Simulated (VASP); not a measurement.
# Ti2C in VASP: notebook, part 2 of 2

VASP 6.6.1.

### 4 Single point, r2SCAN

Contents of POSCAR:

```
Ti2C
1.0
    1.5406981810      0.8895225095      4.8137698526
   -1.5406981810      0.8895225095      4.8137698526
    0.0000000000     -1.7790450190      4.8137698526
Ti C
2 1
Direct
    0.2454978300      0.2454978300      0.2454978300
    0.7545021700      0.7545021700      0.7545021700
    0.5000000000      0.5000000000      0.5000000000
```

Contents of INCAR.step1:

```
SYSTEM = Ti2C
ALGO     = Normal         ! electronic algorithm
EDIFF    = 1E-4           ! SCF threshold, eV
ENCUT    = 520            ! plane-wave cutoff, eV
GGA      = PE             ! functional
ISMEAR   = 0              ! smearing method
LASPH    = .True.         ! aspherical terms in the spheres
LCHARG   = .False.        ! write CHGCAR
LREAL    = .False.        ! projectors in reciprocal space
LWAVE    = .True.         ! write WAVECAR
NBANDS   = 21             ! bands
NELM     = 80             ! most SCF steps
PREC     = Accurate       ! precision mode
SIGMA    = 0.1            ! smearing width, eV
```

Contents of INCAR.step2:

```
SYSTEM = Ti2C
ALGO     = Normal         ! electronic algorithm
EDIFF    = 1E-6           ! SCF threshold, eV
ENCUT    = 520            ! plane-wave cutoff, eV
ISIF     = 2              ! what is computed and relaxed
ISMEAR   = 0              ! smearing method
ISTART   = 1            
LASPH    = .True.         ! aspherical terms in the spheres
LCHARG   = .False.        ! write CHGCAR
LMIXTAU  = .True.       
LREAL    = .False.        ! projectors in reciprocal space
LWAVE    = .False.        ! write WAVECAR
METAGGA  = R2SCAN         ! meta-GGA
NBANDS   = 21             ! bands
NELM     = 80             ! most SCF steps
PREC     = Accurate       ! precision mode
SIGMA    = 0.1            ! smearing width, eV
```

Contents of KPOINTS:

```
Automatic mesh
0
Gamma
  12 12 12
  0.5 0.5 0.5
```

Potentials or basis: VASP PAW PBE potentials, release 64 (Ti_sv, C).

The run is started by

```sh
cat potpaw_PBE.64/Ti_sv/POTCAR potpaw_PBE.64/C/POTCAR > POTCAR
cp INCAR.step1 INCAR
mpirun -np 1 vasp_std > vasp.out
cp INCAR.step2 INCAR
mpirun -np 1 vasp_std > vasp.out
```

OUTCAR:

```text
SYSTEM = Ti2C
   EDIFF = 1E-6
   ENCUT = 520
   ISIF = 2
   ISMEAR = 0
   ISTART = 1
   LASPH = .True.
   LREAL = .False.
   METAGGA = R2SCAN
   NELM = 80
   PREC = Accurate

 ion  position               nearest neighbor table
   1  0.245  0.245  0.245-   3 2.11   3 2.11   3 2.11   2 2.89   2 2.89   2 2.89
   2  0.755  0.755  0.755-   3 2.11   3 2.11   3 2.11   1 2.89   1 2.89   1 2.89
   3  0.500  0.500  0.500-   1 2.11   2 2.11   1 2.11   1 2.11   2 2.11   2 2.11

  LATTYP: Found a trigonal (rhomboedric) cell.
 ALAT       =     5.1319958470
 COS(alpha) =     0.8197428324

  Lattice vectors:

 A1 = (   1.5406981810,   0.8895225095,   4.8137698526)
 A2 = (  -1.5406981810,   0.8895225095,   4.8137698526)
 A3 = (   0.0000000000,  -1.7790450190,   4.8137698526)

Analysis of symmetry for initial positions (statically):
=====================================================================
 Subroutine PRICEL returns:
 Original cell was already a primitive cell.

 Routine SETGRP: Setting up the symmetry group for a
 trigonal (rhombohedral) supercell.

 Subroutine GETGRP returns: Found 12 space group operations
 (whereof 12 operations were pure point group operations)
 out of a pool of 12 trial point group operations.

The static configuration has the point symmetry D_3d.

Analysis of symmetry for dynamics (positions and initial velocities):
=====================================================================
 Subroutine PRICEL returns:
 Original cell was already a primitive cell.

 Routine SETGRP: Setting up the symmetry group for a
 trigonal (rhombohedral) supercell.

 Subroutine GETGRP returns: Found 12 space group operations
 (whereof 12 operations were pure point group operations)
 out of a pool of 12 trial point group operations.

The dynamic configuration has the point symmetry D_3d.

 Subroutine INISYM returns: Found 12 space group operations
 (whereof 12 operations are pure point group operations),
 and found     1 'primitive' translations

----------------------------------------------------------------------------------------

                                     Primitive cell

  volume of cell :      39.5832

  direct lattice vectors                    reciprocal lattice vectors
     1.540698181  0.889522510  4.813769853     0.324528195  0.187366441  0.069245798
    -1.540698181  0.889522510  4.813769853    -0.324528195  0.187366441  0.069245798
     0.000000000 -1.779045019  4.813769853     0.000000000 -0.374732882  0.069245798

  length of vectors
     5.131995847  5.131995847  5.131995847     0.381077044  0.381077044  0.381077044

  position of ions in fractional coordinates (direct lattice)
     0.245497830  0.245497830  0.245497830
     0.754502170  0.754502170  0.754502170
     0.500000000  0.500000000  0.500000000

  ion indices of the primitive-cell ions
   primitive index   ion index
                 1           1
                 2           2
                 3           3

----------------------------------------------------------------------------------------

 KPOINTS: Automatic mesh

Automatic generation of k-mesh.
 Grid dimensions read from file:
 generate k-points for:   12   12   12

 Generating k-lattice:

  Cartesian coordinates                     Fractional coordinates (reciprocal lattice)
     0.027044016  0.015613870  0.005770483     0.083333333  0.000000000  0.000000000
    -0.027044016  0.015613870  0.005770483     0.000000000  0.083333333  0.000000000
     0.000000000 -0.031227740  0.005770483     0.000000000  0.000000000  0.083333333

  Length of vectors
     0.031756420  0.031756420  0.031756420

  Shift w.r.t. Gamma in fractional coordinates (k-lattice)
     0.500000000  0.500000000  0.500000000

 Subroutine IBZKPT returns following result:
 ===========================================

 Found    182 irreducible k-points:

 Following reciprocal coordinates:
            Coordinates               Weight
  0.041667  0.041667  0.041667      2.000000
  0.125000  0.041667  0.041667      6.000000
  0.208333  0.041667  0.041667      6.000000
  0.291667  0.041667  0.041667      6.000000
  0.375000  0.041667  0.041667      6.000000
  0.458333  0.041667  0.041667      6.000000
[... 16 lines left out ...]
 -0.041667  0.125000  0.041667     12.000000
  0.208333  0.208333  0.041667      6.000000
 [... further k-points ...]
   k-points           NKPTS =    182   k-points in BZ     NKDIM =    182   number of bands    NBANDS=     21
   number of dos      NEDOS =    301   number of ions     NIONS =      3
   total plane-waves  NPLWV =  64000
   dimension x,y,z NGX =    40 NGY =   40 NGZ =   40
   dimension x,y,z NGXF=    80 NGYF=   80 NGZF=   80
   ions per type =               2   1
   NGX,Y,Z   is equivalent  to a cutoff of  12.96, 12.96, 12.96 a.u.
   NGXF,Y,Z  is equivalent  to a cutoff of  25.92, 25.92, 25.92 a.u.
 SYSTEM =  Ti2C
   PREC   = accura    normal or accurate (medium, high low for compatibility)
   ISTART =      1    job   : 0-new  1-cont  2-samecut
   ICHARG =      0    charge: 1-file 2-atom 10-const
   ISPIN  =      1    spin polarized calculation?
   LNONCOLLINEAR =      F non collinear calculations
   LSORBIT =      F    spin-orbit coupling
   LASPH  =      T    aspherical Exc in radial PAW
   ENCUT  =  520.0 eV  38.22 Ry    6.18 a.u.   9.54  9.54  9.54*2*pi/ulx,y,z
   NELM   =     80;   NELMIN=  2; NELMDL=  0     # of ELM steps
   EDIFF  = 0.1E-05   stopping-criterion for ELM
   LREAL  =      F    real-space projection
   EDIFFG = 0.1E-04   stopping-criterion for IOM
   NSW    =      0    number of steps for IOM
   IBRION =     -1    ionic relax: 0-MD 1-quasi-New 2-CG
   NFREE  =      0    steps in history (QN), initial steepest desc. (CG)
   ISIF   =      2    stress and relaxation
   ISYM   =      2    0-nonsym 1-usesym 2-fastsym
   POTIM  = 0.5000    time-step for ionic-motion
   TEBEG  =    0.0;   TEEND  =   0.0 temperature during run
   PSTRESS=    0.0 pullay stress
   NELECT =      28.0000    total number of electrons
   NUPDOWN=      -1.0000    fix difference up-down
   EMIN   =  10.00;   EMAX   =-10.00  energy-range for DOS
   EFERMI =   0.00;   METHOD = LEGACY
   ISMEAR =     0;   SIGMA  =   0.10  broadening in eV -4-tet -1-fermi 0-gaus
   EFERMI_NEDOS =   21; number of points for ismear=-14 and -15
   IALGO  =     38    algorithm
   IMIX   =      4    mixing-type and parameters
     AMIX     =   0.40;   BMIX     =  1.00
     AMIX_MAG =   1.60;   BMIX_MAG =  1.00
  volume/ion in A,a.u.               =      13.19        89.04
  Fermi-wavevector in a.u.,A,eV,Ry     =   1.458670  2.756487 28.949376  2.127719
  Thomas-Fermi vector in A             =   2.575328
   LORBIT       =      0    0 simple, 1 ext, 2 COOP (PROOUT), +10 PAW based schemes
   METAGGA = R2SCAN    functional components
   LHFCALC =     F    Hartree Fock is set to
   AEXX    =    0.0000 exact exchange contribution
   IVDW    =     0    specifies the selected vdW correction
   LEPSILON=     F    determine dielectric tensor
   LRPA    =     F    only Hartree local field effects (RPA)
 non-spin polarized calculation
 Gauss-broadening in eV      SIGMA  =   0.10
  energy-cutoff  :      520.00
  volume of cell :       39.58
 maximum number of plane-waves:      1082
 NGX is ok and might be reduce to    40
   NGX = 19   NGY = 19   NGZ = 19

 number of electron      28.0000004 magnetization

 Free energy of the ion-electron system (eV)
  ---------------------------------------------------
  ext. energy  EPLUGINS =         0.00000000
  ---------------------------------------------------
  free energy    TOTEN  =       -38.05643074 eV

  energy without entropy =      -38.04691263  energy(sigma->0) =      -38.05167169

 E-fermi :   8.5040     XC(G=0): -12.7230

 val. band max:        8.4967392448   @ k =  -0.3750   0.2917   0.1250
 cond. band min:       8.5073752582   @ k =  -0.3750  -0.4583   0.2917
 fundamental gap:      0.0106360134
 Fermi energy:         8.5040251843

 k-point     1 :       0.0417    0.0417    0.0417
  band No.  band energies     occupation
      1     -50.6886      2.00000
      2     -50.5848      2.00000
      3     -26.2214      2.00000
      4     -25.6948      2.00000
      5     -25.6948      2.00000
      6     -25.6426      2.00000
[... 13 lines left out ...]
     20      11.6258      0.00000
     21      12.7491      0.00000
[... 529 lines left out ...]
 k-point    24 :       0.2083    0.2083    0.0417
  band No.  band energies     occupation
      1     -50.6676      2.00000
      2     -50.5832      2.00000
      3     -26.1622      2.00000
      4     -25.7900      2.00000
      5     -25.7289      2.00000
      6     -25.7230      2.00000
[... 13 lines left out ...]
     20      11.7987      0.00000
     21      13.1794      0.00000

 [... further k-points ...]
[... 5 lines left out ...]
  --------------------------------------------------------------------------------------
  -------------------------------------------------------------------------------------
  Total        0.0345763      0.0345763      0.0855125      0.0000000      0.0000000      0.0000000
  in kB        1.3995173      1.3995173      3.4612207      0.0000000      0.0000000      0.0000000
  external PRESSURE =       2.0867518 kB  Pullay stress =       0.0000000 kB

 VOLUME and BASIS-vectors are now :
 -----------------------------------------------------------------------------
  energy-cutoff  :      520.00
  volume of cell :       39.58
      direct lattice vectors                 reciprocal lattice vectors
     1.540698181  0.889522510  4.813769853     0.324528195  0.187366441  0.069245798
    -1.540698181  0.889522510  4.813769853    -0.324528195  0.187366441  0.069245798
     0.000000000 -1.779045019  4.813769853     0.000000000 -0.374732882  0.069245798

 POSITION                                       TOTAL-FORCE (eV/Angst)
 -----------------------------------------------------------------------------------
      0.00000      0.00000      3.54531         0.000000      0.000000     -0.001626
      0.00000      0.00000     10.89600         0.000000     -0.000000      0.001626
      0.00000      0.00000      7.22065         0.000000     -0.000000     -0.000000
 -----------------------------------------------------------------------------------
    total drift:                                0.000000      0.000000     -0.000000

  FREE ENERGIE OF THE ION-ELECTRON SYSTEM (eV)
  ---------------------------------------------------
  free  energy   TOTEN  =       -38.0564307445 eV

  energy  without entropy=      -38.0469126301  energy(sigma->0) =      -38.05167169
```

It took 21 min on 1 thread of Intel Xeon 8259CL, shared host; peak memory 0.35 GiB.

What came out:

```yaml
Free_energy: -38.0564 eV
Pressure: 0.2 GPa
Band_gap_on_the_k_mesh: zero (bands 14 and 15 overlap by 1.00 eV)
```

Stress tensor (GPa, compression positive):
```
0.14 0.00 0.00
0.00 0.14 0.00
0.00 0.00 0.35
```

Levels at points of the mesh, in eV from the Fermi level:
```
           k point  band 11  band 12  band 13  band 14  band 15  band 16  band 17  band 18
(0.04, 0.04, 0.04)    -2.79    -2.79    -2.40     0.56     0.56     1.12     1.98     1.98
```

Caveat: the PAW data sets were made with another functional, which shifts forces and pressure a little.

### 5 Single point, r2SCAN

Contents of POSCAR:

```
Ti2C
1.0
    1.4761162702      0.8900916085      4.8379157671
   -1.5716777868      0.9006490665      4.8665503638
   -0.0386377315     -1.7868934050      4.8515221397
Ti C
2 1
Direct
    0.2496913355      0.2362156932      0.2622527162
    0.7543698795      0.7512932255      0.7547876511
    0.5125052711      0.5061852794      0.4972614912
```

Contents of INCAR.step1:

```
PREC = Accurate
ENCUT = 520
ISMEAR = 0
SIGMA = 0.1
LREAL = False
LASPH = True
NELM = 60
NBANDS = 21
GGA = PE
ALGO = Normal
EDIFF = 1E-4
LWAVE = True
LCHARG = False
```

Contents of INCAR.step2:

```
PREC = Accurate
ENCUT = 520
EDIFF = 1E-6
ISMEAR = 0
SIGMA = 0.1
LREAL = False
LASPH = True
NELM = 60
ALGO = Normal
ISIF = 2
LWAVE = False
LCHARG = False
METAGGA = R2SCAN
LMIXTAU = True
NBANDS = 21
ISTART = 1
```

Contents of KPOINTS:

```
regular mesh
0
Gamma
  8 8 8
```

The run is started by

```sh
cat potpaw_PBE.64/Ti_sv/POTCAR potpaw_PBE.64/C/POTCAR > POTCAR
cp INCAR.step1 INCAR
mpirun -np 1 vasp_std > vasp.out
cp INCAR.step2 INCAR
mpirun -np 1 vasp_std > vasp.out
```

It took 30 min on 1 thread of Intel Xeon 8259CL, shared host; peak memory 0.4 GiB.

Results (log left out):

- Free energy: -37.9887 eV
- Pressure: -2.5 GPa
- Largest force: 0.989 eV/Å
- Band gap on the k mesh: zero (bands 14 and 15 overlap by 0.89 eV)

Forces in eV/Å, atoms in the order of the input:
```
Ti   0.108  0.548 -0.394
Ti  -0.109  0.069  0.981
C    0.002 -0.618 -0.587
```

Stress tensor (GPa, compression positive):
```
 1.68  0.51  1.63
 0.51 -3.87  1.19
 1.63  1.19 -5.43
```

Levels at points of the mesh, in eV from the Fermi level:
```csv
k point,band 11,band 12,band 13,band 14,band 15,band 16,band 17,band 18
"(0.00, 0.00, 0.00)",-2.62,-2.50,-2.49,0.57,0.69,1.00,1.89,2.02
"(0.50, 0.00, 0.00)",-3.31,-2.55,-1.35,-1.25,0.24,1.72,2.46,3.11
"(0.00, 0.50, 0.00)",-3.34,-2.53,-1.34,-1.17,0.08,1.75,2.56,3.08
"(0.50, 0.50, 0.00)",-3.27,-2.64,-1.65,-1.24,0.80,2.60,2.94,3.21
"(0.00, 0.00, 0.50)",-3.38,-2.46,-1.35,-1.26,0.15,1.79,2.61,3.06
"(0.50, 0.00, 0.50)",-3.21,-2.71,-1.65,-1.12,0.70,2.64,2.92,3.22
"(0.00, 0.50, 0.50)",-3.17,-2.74,-1.68,-1.16,0.99,2.66,2.92,3.18
"(0.50, 0.50, 0.50)",-2.40,-2.32,-0.93,-0.12,0.87,1.03,1.81,1.95
```

Caveat: the stress differs along the axes, from -5 to 2 GPa; the PAW data sets were made with another functional, which shifts forces and pressure a little.

### 6 Summary

```tsv
cell	k mesh	gap on the mesh (eV)	pressure (GPa)	largest force (eV/Å)
a = 5.136, b = 5.193, c = 5.170 Å, angles 34.7, 34.7, 34.3°, 3 atoms, atomic positions A	6 × 6 × 6	none	-2.3	0.98
a = 5.132 Å, angles 34.9°, 3 atoms, atomic positions B	12 × 12 × 12	none	0.2	-
a = 5.132 Å, angles 34.9°, 3 atoms, atomic positions B	12 × 12 × 12, shifted	none	0.2	-
a = 5.136, b = 5.193, c = 5.170 Å, angles 34.7, 34.7, 34.3°, 3 atoms, atomic positions A	8 × 8 × 8	none	-2.5	0.99
```

Alike in all rows: task single point; level r2SCAN; potentials or basis VASP PAW PBE potentials, release 64 (Ti_sv, C); no spin polarisation; cutoff (eV) 520; smearing gaussian 0.1 eV.

Caveats: some runs use coarse meshes; the PAW data sets were made with another functional, which shifts forces and pressure a little; the stress differs along the axes, from -5 to 2 GPa (at least some runs).

Total energies depend on the potentials used, so only differences within one code and one set of settings carry meaning.

The gap in the log of VASP goes by the Fermi energy; the results here count the filled bands.